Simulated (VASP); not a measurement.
# MgO2 (R-3m) in VASP: notebook

MgO2 is run at these levels: PBEsol; tasks: single point.

Program: VASP 6.6.1. These are calculated values, not measurements. Logs are shortened: lines on timing, memory, paths and dates and some standing lists are left out, and cuts for length are marked.

## (1) The cell of the first run

Symmetry: R-3m, No. 166, trigonal system. The conventional cell has a = 3.081 Å, b = 3.081 Å, c = 9.643 Å, α = 90.00°, β = 90.00°, γ = 120.00°. Mg (site symmetry -3m) has 6 O at 2.00 Å within 2.7 Å. Within 1.8 Å of O (site symmetry 3m) lie 1 O at 1.37 Å.

## (2) Single point, PBEsol (strain -0.040 along x and y, -0.080 along z)

Input file INCAR:

```
SYSTEM = MgO2
PREC = Accurate
ENCUT = 840
EDIFF = 1E-6
ISMEAR = 0
SIGMA = 0.05
LREAL = .False.
LASPH = .True.
NELM = 120
ALGO = Normal
ISIF = 2
LWAVE = .False.
LCHARG = .False.
GGA = PS
NBANDS = 18
GGA_COMPAT = .False.
```

Input file KPOINTS:

```
Automatic mesh
0
Gamma
  12 12 12
  0 0 0
```

Input file POSCAR:

```
MgO2
1.0
    1.5405705754      0.8894488364      3.2144605649
   -1.5405705754      0.8894488364      3.2144605649
    0.0000000000     -1.7788976728      3.2144605649
Mg O
1 2
Direct
    0.0000000000      0.0000000000      0.0000000000
    0.4287860000      0.4287860000      0.4287860000
    0.5712140000      0.5712140000      0.5712140000
```

Potentials or basis: VASP PAW PBE potentials, release 64 (Mg_sv, O).

Command:

```bash
cat potpaw_PBE.64/Mg_sv/POTCAR potpaw_PBE.64/O/POTCAR > POTCAR
mpirun -np 1 vasp_std > vasp.out
```

OUTCAR:

```text
SYSTEM = MgO2
   PREC = Accurate
   ENCUT = 840
   EDIFF = 1E-6
   ISMEAR = 0
   LREAL = .False.
   LASPH = .True.
   NELM = 120
   ISIF = 2
   GGA = PS

 ion  position               nearest neighbor table
   1  0.000  0.000  0.000-   3 2.00   2 2.00   3 2.00   3 2.00   2 2.00   2 2.00
   2  0.429  0.429  0.429-   3 1.37   1 2.00   1 2.00   1 2.00
   3  0.571  0.571  0.571-   2 1.37   1 2.00   1 2.00   1 2.00

  LATTYP: Found a trigonal (rhomboedric) cell.
 ALAT       =     3.6738581428
 COS(alpha) =     0.6483193877

  Lattice vectors:

 A1 = (   1.5405705754,   0.8894488364,   3.2144605649)
 A2 = (  -1.5405705754,   0.8894488364,   3.2144605649)
 A3 = (   0.0000000000,  -1.7788976728,   3.2144605649)

Analysis of symmetry for initial positions (statically):
=====================================================================
 Subroutine PRICEL returns:
 Original cell was already a primitive cell.

 Routine SETGRP: Setting up the symmetry group for a
 trigonal (rhombohedral) supercell.

 Subroutine GETGRP returns: Found 12 space group operations
 (whereof 12 operations were pure point group operations)
 out of a pool of 12 trial point group operations.

The static configuration has the point symmetry D_3d.

Analysis of symmetry for dynamics (positions and initial velocities):
=====================================================================
 Subroutine PRICEL returns:
 Original cell was already a primitive cell.

 Routine SETGRP: Setting up the symmetry group for a
 trigonal (rhombohedral) supercell.

 Subroutine GETGRP returns: Found 12 space group operations
 (whereof 12 operations were pure point group operations)
 out of a pool of 12 trial point group operations.

The dynamic configuration has the point symmetry D_3d.

 Subroutine INISYM returns: Found 12 space group operations
 (whereof 12 operations are pure point group operations),
 and found     1 'primitive' translations

----------------------------------------------------------------------------------------

                                     Primitive cell

  volume of cell :      26.4279

  direct lattice vectors                    reciprocal lattice vectors
     1.540570575  0.889448836  3.214460565     0.324555076  0.187381960  0.103698063
    -1.540570575  0.889448836  3.214460565    -0.324555076  0.187381960  0.103698063
     0.000000000 -1.778897673  3.214460565     0.000000000 -0.374763921  0.103698063

  length of vectors
     3.673858143  3.673858143  3.673858143     0.388846094  0.388846094  0.388846094

  position of ions in fractional coordinates (direct lattice)
     0.000000000  0.000000000  0.000000000
     0.428786000  0.428786000  0.428786000
     0.571214000  0.571214000  0.571214000

  ion indices of the primitive-cell ions
   primitive index   ion index
                 1           1
                 2           2
                 3           3

----------------------------------------------------------------------------------------

 KPOINTS: Automatic mesh

Automatic generation of k-mesh.
 Grid dimensions read from file:
 generate k-points for:   12   12   12

 Generating k-lattice:

  Cartesian coordinates                     Fractional coordinates (reciprocal lattice)
     0.027046256  0.015615163  0.008641505     0.083333333  0.000000000  0.000000000
    -0.027046256  0.015615163  0.008641505     0.000000000  0.083333333  0.000000000
     0.000000000 -0.031230327  0.008641505     0.000000000  0.000000000  0.083333333

  Length of vectors
     0.032403841  0.032403841  0.032403841

  Shift w.r.t. Gamma in fractional coordinates (k-lattice)
     0.000000000  0.000000000  0.000000000

 Subroutine IBZKPT returns following result:
 ===========================================

 Found    189 irreducible k-points:

 Following reciprocal coordinates:
            Coordinates               Weight
  0.000000  0.000000  0.000000      1.000000
  0.083333 -0.000000 -0.000000      6.000000
  0.166667  0.000000 -0.000000      6.000000
  0.250000  0.000000 -0.000000      6.000000
  0.333333  0.000000 -0.000000      6.000000
  0.416667  0.000000  0.000000      6.000000
[... 16 lines left out ...]
  0.500000  0.166667 -0.000000     12.000000
 -0.416667  0.166667 -0.000000     12.000000
 [... further k-points ...]
   k-points           NKPTS =    189   k-points in BZ     NKDIM =    189   number of bands    NBANDS=     18
   number of dos      NEDOS =    301   number of ions     NIONS =      3
   total plane-waves  NPLWV =  46656
   dimension x,y,z NGX =    36 NGY =   36 NGZ =   36
   dimension x,y,z NGXF=    72 NGYF=   72 NGZF=   72
   ions per type =               1   2
   NGX,Y,Z   is equivalent  to a cutoff of  16.29, 16.29, 16.29 a.u.
   NGXF,Y,Z  is equivalent  to a cutoff of  32.58, 32.58, 32.58 a.u.
 SYSTEM =  MgO2
   PREC   = accura    normal or accurate (medium, high low for compatibility)
   ISTART =      0    job   : 0-new  1-cont  2-samecut
   ICHARG =      2    charge: 1-file 2-atom 10-const
   ISPIN  =      1    spin polarized calculation?
   LNONCOLLINEAR =      F non collinear calculations
   LSORBIT =      F    spin-orbit coupling
   LASPH  =      T    aspherical Exc in radial PAW
   ENCUT  =  840.0 eV  61.74 Ry    7.86 a.u.   8.68  8.68  8.68*2*pi/ulx,y,z
   NELM   =    120;   NELMIN=  2; NELMDL= -5     # of ELM steps
   EDIFF  = 0.1E-05   stopping-criterion for ELM
   LREAL  =      F    real-space projection
   EDIFFG = 0.1E-04   stopping-criterion for IOM
   NSW    =      0    number of steps for IOM
   IBRION =     -1    ionic relax: 0-MD 1-quasi-New 2-CG
   NFREE  =      0    steps in history (QN), initial steepest desc. (CG)
   ISIF   =      2    stress and relaxation
   ISYM   =      2    0-nonsym 1-usesym 2-fastsym
   POTIM  = 0.5000    time-step for ionic-motion
   TEBEG  =    0.0;   TEEND  =   0.0 temperature during run
   PSTRESS=    0.0 pullay stress
   NELECT =      22.0000    total number of electrons
   NUPDOWN=      -1.0000    fix difference up-down
   EMIN   =  10.00;   EMAX   =-10.00  energy-range for DOS
   EFERMI =   0.00;   METHOD = LEGACY
   ISMEAR =     0;   SIGMA  =   0.05  broadening in eV -4-tet -1-fermi 0-gaus
   EFERMI_NEDOS =   21; number of points for ismear=-14 and -15
   IALGO  =     38    algorithm
   IMIX   =      4    mixing-type and parameters
     AMIX     =   0.40;   BMIX     =  1.00
     AMIX_MAG =   1.60;   BMIX_MAG =  1.00
  volume/ion in A,a.u.               =       8.81        59.45
  Fermi-wavevector in a.u.,A,eV,Ry     =   1.540027  2.910230 32.268721  2.371684
  Thomas-Fermi vector in A             =   2.646172
   LORBIT       =      0    0 simple, 1 ext, 2 COOP (PROOUT), +10 PAW based schemes
   GGA     = PS    functional components
   LHFCALC =     F    Hartree Fock is set to
   AEXX    =    0.0000 exact exchange contribution
   IVDW    =     0    specifies the selected vdW correction
   LEPSILON=     F    determine dielectric tensor
   LRPA    =     F    only Hartree local field effects (RPA)
 non-spin polarized calculation
 Gauss-broadening in eV      SIGMA  =   0.05
  energy-cutoff  :      840.00
  volume of cell :       26.43
 maximum number of plane-waves:      1488
   NGX = 17   NGY = 17   NGZ = 17

 number of electron      22.0000004 magnetization

 Free energy of the ion-electron system (eV)
  ---------------------------------------------------
  ext. energy  EPLUGINS =         0.00000000
  ---------------------------------------------------
  free energy    TOTEN  =       -16.80821985 eV

  energy without entropy =      -16.80821985  energy(sigma->0) =      -16.80821985

 E-fermi :   4.6409     XC(G=0): -11.4367

 val. band max:        4.2517377637   @ k =   0.5000   0.5000   0.5000
 cond. band min:       7.7891112553   @ k =   0.3333   0.3333   0.3333
 fundamental gap:      3.5373734916
 Fermi energy:         4.6408669940

 k-point     1 :       0.0000    0.0000    0.0000
  band No.  band energies     occupation
      1     -68.7464      2.00000
      2     -35.7426      2.00000
      3     -35.6757      2.00000
      4     -35.6757      2.00000
      5     -19.3229      2.00000
      6     -10.0244      2.00000
[... 10 lines left out ...]
     17      19.9268      0.00000
     18      21.9428      0.00000

 k-point     2 :       0.0833   -0.0000   -0.0000
  band No.  band energies     occupation
      1     -68.7461      2.00000
      2     -35.7421      2.00000
      3     -35.6800      2.00000
      4     -35.6765      2.00000
      5     -19.2838      2.00000
      6     -10.0674      2.00000
[... 10 lines left out ...]
     17      20.0599      0.00000
     18      21.6354      0.00000

 k-point     3 :       0.1667    0.0000   -0.0000
  band No.  band energies     occupation
      1     -68.7452      2.00000
      2     -35.7409      2.00000
      3     -35.6918      2.00000
      4     -35.6788      2.00000
      5     -19.1751      2.00000
      6     -10.1817      2.00000
[... 10 lines left out ...]
     17      20.3008      0.00000
     18      21.0023      0.00000

 k-point     4 :       0.2500    0.0000   -0.0000
  band No.  band energies     occupation
      1     -68.7440      2.00000
      2     -35.7394      2.00000
      3     -35.7077      2.00000
      4     -35.6819      2.00000
      5     -19.0222      2.00000
      6     -10.3327      2.00000
[... 375 lines left out ...]
      4     -35.6922      2.00000
      5     -18.7632      2.00000
      6     -10.7819      2.00000
[... 10 lines left out ...]
     17      20.8206      0.00000
     18      21.9828      0.00000

 k-point    23 :       0.5000    0.1667   -0.0000
  band No.  band energies     occupation
      1     -68.7417      2.00000
      2     -35.7384      2.00000
      3     -35.7291      2.00000
      4     -35.6964      2.00000
      5     -18.6780      2.00000
      6     -10.7743      2.00000
[... 10 lines left out ...]
     17      20.4394      0.00000
     18      21.9528      0.00000

 k-point    24 :      -0.4167    0.1667   -0.0000
  band No.  band energies     occupation
      1     -68.7414      2.00000
      2     -35.7386      2.00000
      3     -35.7308      2.00000
      4     -35.6980      2.00000
      5     -18.6628      2.00000
      6     -10.6899      2.00000
[... 10 lines left out ...]
     17      20.4405      0.00000
     18      21.8846      0.00000

 [... further k-points ...]

------------------------ aborting loop because EDIFF is reached ----------------------------------------

  FORCE on cell =-STRESS in cart. coord.  units (eV):
  Direction    XX          YY          ZZ          XY          YZ          ZX
  --------------------------------------------------------------------------------------
  -------------------------------------------------------------------------------------
  Total        2.4083993      2.4083993      9.1698262      0.0000000      0.0000000      0.0000000
  in kB      146.0081704    146.0081704    555.9167561      0.0000000      0.0000000      0.0000000
  external PRESSURE =     282.6443657 kB  Pullay stress =       0.0000000 kB

 VOLUME and BASIS-vectors are now :
 -----------------------------------------------------------------------------
  energy-cutoff  :      840.00
  volume of cell :       26.43
      direct lattice vectors                 reciprocal lattice vectors
     1.540570575  0.889448836  3.214460565     0.324555076  0.187381960  0.103698063
    -1.540570575  0.889448836  3.214460565    -0.324555076  0.187381960  0.103698063
     0.000000000 -1.778897673  3.214460565     0.000000000 -0.374763921  0.103698063

 POSITION                                       TOTAL-FORCE (eV/Angst)
 -----------------------------------------------------------------------------------
      0.00000      0.00000      0.00000         0.000000     -0.000000     -0.000000
      0.00000      0.00000      4.13495         0.000000      0.000000     -2.449210
      0.00000      0.00000      5.50843         0.000000     -0.000000      2.449210
 -----------------------------------------------------------------------------------
    total drift:                               -0.000000     -0.000000      0.000000

  FREE ENERGIE OF THE ION-ELECTRON SYSTEM (eV)
  ---------------------------------------------------
  free  energy   TOTEN  =       -16.8082198485 eV

  energy  without entropy=      -16.8082198485  energy(sigma->0) =      -16.80821985
```

Run time: 90 s. Hardware: 1 thread of Intel Xeon Platinum 8488C (Sapphire Rapids), shared host; peak memory 0.31 GiB.

What came out:

```
Free energy            : -16.8082 eV
Pressure               : 28.3 GPa
Largest force          : 2.449 eV/Å
Band gap on the k mesh : 3.54 eV (least direct gap 3.76 eV)
```

Forces in eV/Å, atoms in the order of the input:
```
Mg   0.000  0.000  0.000
O    0.000  0.000 -2.449
O    0.000  0.000  2.449
```

Caveat: the cell differs from its parent crystal (strain -0.040 along x and y, -0.080 along z); the stress differs along the axes, from 15 to 56 GPa; the PAW data sets were made with another functional, which shifts forces and pressure a little. A k mesh can miss the band edges.

## (3) Single point, PBEsol (strain +0.000 along x and y, +0.040 along z)

Input file INCAR:

```
  PREC = Accurate
  ENCUT = 840
  EDIFF = 1E-6
  ISMEAR = 0
  SIGMA = 0.05
  LREAL = F
  LASPH = T
  NELM = 120
  ALGO = Normal
  ISIF = 2
  LWAVE = F
  LCHARG = F
  GGA = PS
  NBANDS = 18
  GGA_COMPAT = F
```

Input file KPOINTS:

```
Automatic mesh
0
Gamma
  12 12 12
```

Input file POSCAR:

```
MgO2
1.0
    1.6047610160      0.9265092046      3.6337380299
   -1.6047610160      0.9265092046      3.6337380299
    0.0000000000     -1.8530184092      3.6337380299
Mg O
1 2
Direct
    0.0000000000      0.0000000000      0.0000000000
    0.4287860000      0.4287860000      0.4287860000
    0.5712140000      0.5712140000      0.5712140000
```

Potentials or basis: VASP PAW PBE potentials, release 64 (Mg_sv, O).

Command:

```bash
cat potpaw_PBE.64/Mg_sv/POTCAR potpaw_PBE.64/O/POTCAR > POTCAR
mpirun -np 1 vasp_std > vasp.out
```

It took 2.9 min on 1 thread of Intel Xeon 6975P-C (Granite Rapids), shared host; peak memory 0.37 GiB.

It converged, with:

```yaml
Free_energy: -17.0701 eV
Pressure: -10.5 GPa
Largest_force: 1.013 eV/Å
Band_gap_on_the_k_mesh: 1.45 eV
```

Forces on the atoms (eV/Å):
```
Mg   0.000  0.000  0.000
O    0.000  0.000  1.013
O    0.000  0.000 -1.013
```

Stress tensor (GPa, compression positive):
```
 -4.22   0.00   0.00
  0.00  -4.22   0.00
  0.00   0.00 -23.08
```

Levels at points of the mesh, in eV from the valence-band top:
```
           k point  band 9  band 10  band 11  band 12  band 13  band 14
(0.00, 0.00, 0.00)   -2.82    -0.70    -0.70     4.14     4.70    11.46
(0.50, 0.00, 0.00)   -3.17    -1.20    -1.15     3.44     8.69    10.25
(0.50, 0.50, 0.00)   -3.78    -2.15    -0.17     2.74     8.13    11.10
(0.50, 0.50, 0.50)   -3.29     0.00     0.00     1.45     5.33     8.85
```

Caveat: the cell differs from its parent crystal (strain +0.000 along x and y, +0.040 along z); the stress differs along the axes, from -23 to -4 GPa; the PAW data sets were made with another functional, which shifts forces and pressure a little. A k mesh can miss the band edges.

(Part 1 of 2 ends here.)
